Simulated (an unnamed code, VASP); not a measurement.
**InP in VASP and in the unnamed code**

The input POSCAR:

```
InP
1.0
    0.0000000000      2.8651740058      3.0470081180
    2.8651740058      0.0000000000      3.0470081180
    2.8651740058      2.8651740058      0.0000000000
In P
1 1
Direct
    0.0000000000      0.0000000000      0.0000000000
    0.2500000000      0.2500000000      0.2500000000
```

INCAR.step1

```
SYSTEM = InP
PREC = Accurate
ENCUT = 520
ISMEAR = -1
SIGMA = 0.02
LREAL = .False.
LASPH = .True.
NELM = 150
MAGMOM = 0 0 0 0 0 0
LSORBIT = .True.
GGA_COMPAT = .False.
NBANDS = 30
GGA = PE
ALGO = Normal
EDIFF = 1E-4
LWAVE = .True.
LCHARG = .False.
```

INCAR.step2

```
SYSTEM = InP
PREC = Accurate
ENCUT = 520
EDIFF = 1E-6
ISMEAR = -1
SIGMA = 0.02
LREAL = .False.
LASPH = .True.
NELM = 150
ALGO = Normal
ISIF = 2
LWAVE = .False.
LCHARG = .True.
MAGMOM = 0 0 0 0 0 0
LORBIT = 11
LSORBIT = .True.
GGA_COMPAT = .False.
LORBMOM = .True.
METAGGA = R2SCAN
LMIXTAU = .True.
LVHAR = .True.
NBANDS = 30
ISTART = 1
```

KPOINTS

```
Automatic mesh
0
Gamma
  8 8 8
  0 0 0
```

Input for the unnamed code:

```yaml
crystal:
  lattice:
    - [0.0, 2.8651740058, 3.047008118]
    - [2.8651740058, 0.0, 3.047008118]
    - [2.8651740058, 2.8651740058, 0.0]
  atoms:
    - { symbol: In, position: [0.0, 0.0, 0.0] }
    - { symbol: P, position: [0.25, 0.25, 0.25] }
kpoints:
  mp_grid: { grid: [8, 8, 8] }
  band_path:
    path:
      - [0.0, 0.0, 0.0]
      - [-0.5, -0.5, 0.0]
      - [-0.375, -0.375, 0.25]
      - [-0.375, 0.0, 0.375]
      - [0.0, 0.0, 0.5]
      - [-0.5, -0.25, 0.25]
    npoints: 1
hamiltonian:
  xc: r2scan
scf:
  occupations: { method: fermi_dirac, width: 0.02 }
  n_extra_bands: 8
magnetization:
  noncollinear: true
  spin_orbit: true
output:
  forces: true
  stress: true
  eigenvalues: true
```

Change from the starting cell: epitaxial_xy strain -3.0%.

Alike in both runs: task single point; functional r2SCAN; k mesh 8 × 8 × 8; occupations fermi-dirac, width 0.02 eV; non-collinear spin, spin-orbit coupling.

```csv
,VASP,unnamed code
version,VASP 6.6.1,unnamed code
potentials or method,"VASP PAW PBE potentials, release 64 (In_d, P)","plane waves, PAW"
plane-wave cutoff (eV),520,500
valence electrons in the cell,18,18
```

The unnamed code gave:

* pressure (GPa): 2.0
* traceless stress, the component that is largest in VASP (GPa): -2.04

Q: Which values does VASP return?

A: Pressure (GPa): 1.9; traceless stress, the component that is largest in VASP (GPa): -2.06.

VASP's potentials were made for PBE, not for r2SCAN.

How long it took:

- unnamed code: 15 s of wall time on 1 NVIDIA H100 GPU, with 2 threads of an AMD EPYC 7R13 (Zen 3).

Each run was timed once on a shared host, so it is rough. A run may also have computed things that aren't shown. The unnamed code was a development build. These times show the scale of the cost.
